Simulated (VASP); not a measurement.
TiTe, 2 atoms in the cell. Symmetry: Fm-3m, No. 225, cubic system. Conventional cell: a = 5.780 Å, b = 5.780 Å, c = 5.780 Å, α = 90.00°, β = 90.00°, γ = 90.00°. Ti (site symmetry m-3m) has 6 Te at 2.89 Å within 3.8 Å. Within 3.8 Å of Te (site symmetry m-3m) lie 6 Ti at 2.89 Å. 

- Program: VASP 6.6.1
- Task: single point
- Functional: BLYP
- Potentials or basis: VASP PAW PBE potentials, release 64 (Ti_sv, Te)
- Cutoff: 500 eV
- k mesh: 8 × 8 × 8
- Occupations: fermi-dirac, width 0.05 eV
- Spin: no spin polarisation
- Dipole correction: no
- Further INCAR settings: ALGO = Normal; EDIFF = 1e-06; NBANDS = 16

Potentials or basis: VASP PAW PBE potentials, release 64 (Ti_sv, Te).

Launch:

```sh
$ cat potpaw_PBE.64/Ti_sv/POTCAR potpaw_PBE.64/Te/POTCAR > POTCAR
$ mpirun -np 1 vasp_std > vasp.out
```

Hardware: 1 thread of Intel(R) Xeon(R) Platinum 8488C (Sapphire Rapids), with other jobs on the host.

How long does it take, and how much memory?

Run time: 22 s on 1 thread of Intel(R) Xeon(R) Platinum 8488C (Sapphire Rapids) (shared host), peak memory 0.17 GiB. Counts: scf iterations 13, k points 29.
